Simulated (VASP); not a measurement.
# Al in VASP: notebook

Al is run at these levels: PBEsol; tasks: single point.

Program: VASP 6.6.1. These are calculated values, not measurements. Logs are shortened: lines on timing, memory, paths and dates and some standing lists are left out, and cuts for length are marked.

**1. The cell of the first run**

Symmetry: I4/mmm, No. 139, tetragonal system. The conventional cell has a = 2.801 Å, b = 2.801 Å, c = 4.082 Å, α = 90.00°, β = 90.00°, γ = 90.00°. Within 3.7 Å of Al (site symmetry 4/mmm) lie 12 Al at 2.80 to 2.84 Å.

**2. Single point, PBEsol**

Contents of INCAR:

```
SYSTEM = Al
  ALGO = Normal
  EDIFF = 1E-6
  ENCUT = 500
  GGA = PS
  GGA_COMPAT = .False.
  ISIF = 2
  ISMEAR = 0
  ISYM = 0
  LASPH = .True.
  LCHARG = .False.
  LREAL = .False.
  LWAVE = .False.
  NBANDS = 8
  NELM = 120
  PREC = Accurate
  SIGMA = 0.1
```

Contents of KPOINTS:

```
k-points
0
Gamma
  12 12 17
  0 0 0
```

Contents of POSCAR:

```
Al
1.0
    2.8007049267      0.0000000000      0.0000000000
    0.0000000000      2.8007049267      0.0000000000
    1.4003524633      1.4003524633      2.0411350225
Al
1
Direct
    0.0000000000      0.0000000000      0.0000000000
```

Potentials or basis: VASP PAW PBE potentials, release 64 (Al).

Command:

```sh
> cat potpaw_PBE.64/Al/POTCAR > POTCAR
> mpirun -np 1 vasp_std > vasp.out
```

OUTCAR:

```text
SYSTEM = Al
   EDIFF = 1E-6
   ENCUT = 500
   GGA = PS
   ISIF = 2
   ISMEAR = 0
   ISYM = 0
   LASPH = .True.
   LREAL = .False.
   NELM = 120
   PREC = Accurate

 ion  position               nearest neighbor table
   1  0.000  0.000  0.000-

IMPORTANT INFORMATION: All symmetrisations will be switched off!
NOSYMM: (Re-)initialisation of all symmetry stuff for point group C_1.

----------------------------------------------------------------------------------------

                                     Primitive cell

  volume of cell :      16.0106

  direct lattice vectors                    reciprocal lattice vectors
     2.800704927  0.000000000  0.000000000     0.357052966  0.000000000 -0.244961747
     0.000000000  2.800704927  0.000000000     0.000000000  0.357052966 -0.244961747
     1.400352463  1.400352463  2.041135022     0.000000000  0.000000000  0.489923493

  length of vectors
     2.800704927  2.800704927  2.843977184     0.433004708  0.433004708  0.489923493

  position of ions in fractional coordinates (direct lattice)
     0.000000000  0.000000000  0.000000000

  ion indices of the primitive-cell ions
   primitive index   ion index
                 1           1

----------------------------------------------------------------------------------------

 KPOINTS: k-points

Automatic generation of k-mesh.
 Grid dimensions read from file:
 generate k-points for:   12   12   17

 Generating k-lattice:

  Cartesian coordinates                     Fractional coordinates (reciprocal lattice)
     0.029754414  0.000000000 -0.020413479     0.083333333  0.000000000  0.000000000
     0.000000000  0.029754414 -0.020413479     0.000000000  0.083333333  0.000000000
     0.000000000  0.000000000  0.028819029     0.000000000  0.000000000  0.058823529

  Length of vectors
     0.036083726  0.036083726  0.028819029

  Shift w.r.t. Gamma in fractional coordinates (k-lattice)
     0.000000000  0.000000000  0.000000000

 -----------------------------------------------------------------------------
|                                                                             |
|           W    W    AA    RRRRR   N    N  II  N    N   GGGG   !!!           |
|           W    W   A  A   R    R  NN   N  II  NN   N  G    G  !!!           |
|           W    W  A    A  R    R  N N  N  II  N N  N  G       !!!           |
|           W WW W  AAAAAA  RRRRR   N  N N  II  N  N N  G  GGG   !            |
|           WW  WW  A    A  R   R   N   NN  II  N   NN  G    G                |
|           W    W  A    A  R    R  N    N  II  N    N   GGGG   !!!           |
|                                                                             |
|     Your reciprocal lattice and k-lattice belong to different lattice       |
|     classes:                                                                |
|                                                                             |
|        The reciprocal lattice is body-centered tetragonal,                  |
|        whereas your k-lattice is base-centered monoclinic.                  |
|                                                                             |
|     Results are often still useful ...                                      |
|                                                                             |
 -----------------------------------------------------------------------------

 WARNING: IBZKPT: internal override: KBLOWUP is changed to .FALSE.
      ... skipping the blow-up phase ...

 Subroutine IBZKPT returns following result:
 ===========================================

 Found   1226 irreducible k-points:

 Following reciprocal coordinates:
            Coordinates               Weight
  0.000000  0.000000  0.000000      1.000000
  0.083333  0.000000  0.000000      2.000000
  0.166667  0.000000  0.000000      2.000000
  0.250000  0.000000 -0.000000      2.000000
  0.333333  0.000000 -0.000000      2.000000
  0.416667  0.000000  0.000000      2.000000
[... 16 lines left out ...]
  0.250000  0.166667 -0.000000      2.000000
  0.333333  0.166667 -0.000000      2.000000
 [... further k-points ...]
   k-points           NKPTS =   1226   k-points in BZ     NKDIM =   1226   number of bands    NBANDS=      8
   number of dos      NEDOS =    301   number of ions     NIONS =      1
   total plane-waves  NPLWV =   9600
   dimension x,y,z NGX =    20 NGY =   20 NGZ =   24
   dimension x,y,z NGXF=    40 NGYF=   40 NGZF=   48
   ions per type =               1
   NGX,Y,Z   is equivalent  to a cutoff of  11.87, 11.87, 14.03 a.u.
   NGXF,Y,Z  is equivalent  to a cutoff of  23.74, 23.74, 28.06 a.u.
 SYSTEM =  Al
   PREC   = accura    normal or accurate (medium, high low for compatibility)
   ISTART =      0    job   : 0-new  1-cont  2-samecut
   ICHARG =      2    charge: 1-file 2-atom 10-const
   ISPIN  =      1    spin polarized calculation?
   LNONCOLLINEAR =      F non collinear calculations
   LSORBIT =      F    spin-orbit coupling
   LASPH  =      T    aspherical Exc in radial PAW
   ENCUT  =  500.0 eV  36.75 Ry    6.06 a.u.   5.11  5.11  5.19*2*pi/ulx,y,z
   NELM   =    120;   NELMIN=  2; NELMDL= -5     # of ELM steps
   EDIFF  = 0.1E-05   stopping-criterion for ELM
   LREAL  =      F    real-space projection
   EDIFFG = 0.1E-04   stopping-criterion for IOM
   NSW    =      0    number of steps for IOM
   IBRION =     -1    ionic relax: 0-MD 1-quasi-New 2-CG
   NFREE  =      0    steps in history (QN), initial steepest desc. (CG)
   ISIF   =      2    stress and relaxation
   ISYM   =      0    0-nonsym 1-usesym 2-fastsym
   POTIM  = 0.5000    time-step for ionic-motion
   TEBEG  =    0.0;   TEEND  =   0.0 temperature during run
   PSTRESS=    0.0 pullay stress
   NELECT =       3.0000    total number of electrons
   NUPDOWN=      -1.0000    fix difference up-down
   EMIN   =  10.00;   EMAX   =-10.00  energy-range for DOS
   EFERMI =   0.00;   METHOD = LEGACY
   ISMEAR =     0;   SIGMA  =   0.10  broadening in eV -4-tet -1-fermi 0-gaus
   EFERMI_NEDOS =   21; number of points for ismear=-14 and -15
   IALGO  =     38    algorithm
   IMIX   =      4    mixing-type and parameters
     AMIX     =   0.40;   BMIX     =  1.00
     AMIX_MAG =   1.60;   BMIX_MAG =  1.00
  volume/ion in A,a.u.               =      16.01       108.04
  Fermi-wavevector in a.u.,A,eV,Ry     =   0.936799  1.770293 11.940370  0.877592
  Thomas-Fermi vector in A             =   2.063845
   LORBIT       =      0    0 simple, 1 ext, 2 COOP (PROOUT), +10 PAW based schemes
   GGA     = PS    functional components
   LHFCALC =     F    Hartree Fock is set to
   AEXX    =    0.0000 exact exchange contribution
   IVDW    =     0    specifies the selected vdW correction
   LEPSILON=     F    determine dielectric tensor
   LRPA    =     F    only Hartree local field effects (RPA)
 non-spin polarized calculation
 Gauss-broadening in eV      SIGMA  =   0.10
  energy-cutoff  :      500.00
  volume of cell :       16.01
 maximum number of plane-waves:       420
   NGX = 11   NGY = 11   NGZ = 11

 number of electron       3.0000000 magnetization

 Free energy of the ion-electron system (eV)
  ---------------------------------------------------
  ext. energy  EPLUGINS =         0.00000000
  ---------------------------------------------------
  free energy    TOTEN  =        -4.08950800 eV

  energy without entropy =       -4.08745890  energy(sigma->0) =       -4.08848345

 E-fermi :   8.2284     XC(G=0): -10.3668

 val. band max:        8.2275998061   @ k =   0.4167   0.2500   0.1765
 cond. band min:       8.2304289513   @ k =   0.5000   0.5000   0.2941
 fundamental gap:      0.0028291452
 Fermi energy:         8.2283632026

 k-point     1 :       0.0000    0.0000    0.0000
  band No.  band energies     occupation
      1      -3.0722      2.00000
      2      20.8163      0.00000
      3      21.1536      0.00000
      4      21.1538      0.00000
      5      22.7265      0.00000
      6      22.7267      0.00000
      7      22.8197      0.00000
      8      24.9870      0.00000

 k-point     2 :       0.0833    0.0000    0.0000
  band No.  band energies     occupation
      1      -2.8796      2.00000
      2      18.4286      0.00000
      3      20.3908      0.00000
      4      20.6345      0.00000
      5      23.3552      0.00000
      6      23.5526      0.00000
      7      23.6161      0.00000
      8      26.2917      0.00000

 k-point     3 :       0.1667    0.0000    0.0000
  band No.  band energies     occupation
      1      -2.3036      2.00000
      2      15.0216      0.00000
      3      19.6548      0.00000
      4      19.9862      0.00000
      5      23.1572      0.00000
      6      24.1624      0.00000
      7      24.8812      0.00000
      8      25.7040      0.00000

 k-point     4 :       0.2500    0.0000   -0.0000
  band No.  band energies     occupation
      1      -1.3489      2.00000
      2      11.7677      0.00000
      3      19.1593      0.00000
      4      19.5937      0.00000
      5      22.6787      0.00000
      6      22.9358      0.00000
      7      23.7966      0.00000
      8      27.3379      0.00000

 k-point     5 :       0.3333    0.0000   -0.0000
  band No.  band energies     occupation
      1      -0.0235      2.00000
      2       8.7749      0.00000
      3      18.9611      0.00000
      4      19.5048      0.00000
      5      21.3301      0.00000
      6      22.3362      0.00000
      7      22.9023      0.00000
      8      26.0217      0.00000
[... 177 lines left out ...]
 k-point    22 :       0.1667    0.1667    0.0000
  band No.  band energies     occupation
      1      -1.0523      2.00000
      2      12.8671      0.00000
      3      14.4524      0.00000
      4      20.5435      0.00000
      5      22.9145      0.00000
      6      23.0271      0.00000
      7      24.3903      0.00000
      8      25.3253      0.00000

 k-point    23 :       0.2500    0.1667   -0.0000
  band No.  band energies     occupation
      1       0.1348      2.00000
      2      10.3376      0.00000
      3      13.6618      0.00000
      4      19.0304      0.00000
      5      21.4177      0.00000
      6      23.1736      0.00000
      7      25.8169      0.00000
      8      26.1546      0.00000

 k-point    24 :       0.3333    0.1667   -0.0000
  band No.  band energies     occupation
      1       1.6840      2.00000
      2       7.6270      2.00000
      3      13.6794      0.00000
      4      17.8228      0.00000
      5      20.0745      0.00000
      6      23.2508      0.00000
      7      26.1664      0.00000
      8      28.6552      0.00000

 [... further k-points ...]
[... 5 lines left out ...]
  --------------------------------------------------------------------------------------
  -------------------------------------------------------------------------------------
  Total        0.1842606      0.1842613     -0.0345853     -0.0172970      0.0219556      0.0219556
  in kB       18.4389646     18.4390336     -3.4609563     -1.7309163      2.1970979      2.1970995
  external PRESSURE =      11.1390140 kB  Pullay stress =       0.0000000 kB

 VOLUME and BASIS-vectors are now :
 -----------------------------------------------------------------------------
  energy-cutoff  :      500.00
  volume of cell :       16.01
      direct lattice vectors                 reciprocal lattice vectors
     2.800704927  0.000000000  0.000000000     0.357052966  0.000000000 -0.244961747
     0.000000000  2.800704927  0.000000000     0.000000000  0.357052966 -0.244961747
     1.400352463  1.400352463  2.041135022     0.000000000  0.000000000  0.489923493

 POSITION                                       TOTAL-FORCE (eV/Angst)
 -----------------------------------------------------------------------------------
      0.00000      0.00000      0.00000         0.000000     -0.000000      0.000000
 -----------------------------------------------------------------------------------
    total drift:                                0.000000     -0.000000      0.000000

  FREE ENERGIE OF THE ION-ELECTRON SYSTEM (eV)
  ---------------------------------------------------
  free  energy   TOTEN  =        -4.0895080027 eV

  energy  without entropy=       -4.0874589047  energy(sigma->0) =       -4.08848345
```

Run time: 2.1 min. Hardware: 1 thread of Intel Xeon 8481C, shared host; peak memory 0.23 GiB.

What came out:

```yaml
Free_energy: -4.0895 eV
Pressure: 1.1 GPa
Band_gap_on_the_k_mesh: zero (an odd number of electrons rules out a gap without spin polarisation)
```

Caveat: the PAW data sets were made with another functional, which shifts forces and pressure a little.

[end of part 1 of 2]
